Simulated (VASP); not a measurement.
K3BrCl2, 6 atoms in the cell. Symmetry: P-3m1, No. 164, trigonal system. The conventional cell has a = 4.561 Å, b = 4.561 Å, c = 11.189 Å, α = 90.00°, β = 90.00°, γ = 120.00°. Within 4.2 Å of K (site symmetry -3m) lie 6 Cl at 3.20 Å. K (site symmetry 3m) has 3 Cl at 3.19 Å and 3 Br at 3.30 Å within 4.2 Å. Br (site symmetry -3m) has 6 K at 3.30 Å within 4.3 Å. Within 4.2 Å of Cl (site symmetry 3m) lie 6 K at 3.19 to 3.20 Å. 

| Item | Value |
| --- | --- |
| Program | VASP 6.6.1 |
| Task | single point |
| Functional | PBEsol |
| Potentials or basis | VASP PAW PBE potentials, release 64 (K_sv, Br, Cl) |
| Cutoff | 520 eV |
| k mesh | 6 × 6 × 2 |
| Occupations | gaussian, width 0.01 eV |
| Spin | no spin polarisation |
| Dipole correction | no |
| Further INCAR settings | ALGO = Normal; EDIFF = 1e-06; NBANDS = 33 |

Potentials or basis: VASP PAW PBE potentials, release 64 (K_sv, Br, Cl).

The run is started by

```bash
$ cat potpaw_PBE.64/K_sv/POTCAR potpaw_PBE.64/Br/POTCAR potpaw_PBE.64/Cl/POTCAR > POTCAR
$ mpirun -np 1 vasp_std > vasp.out
```

Hardware: 1 thread of Intel Xeon 8481C, with other jobs on the host.

Problem. Estimate the wall time of this run.

Solution. It took 2.7 min on 1 thread of Intel Xeon 8481C, on a shared host, peak memory 0.35 GiB. Counts: scf iterations 15, k points 14.
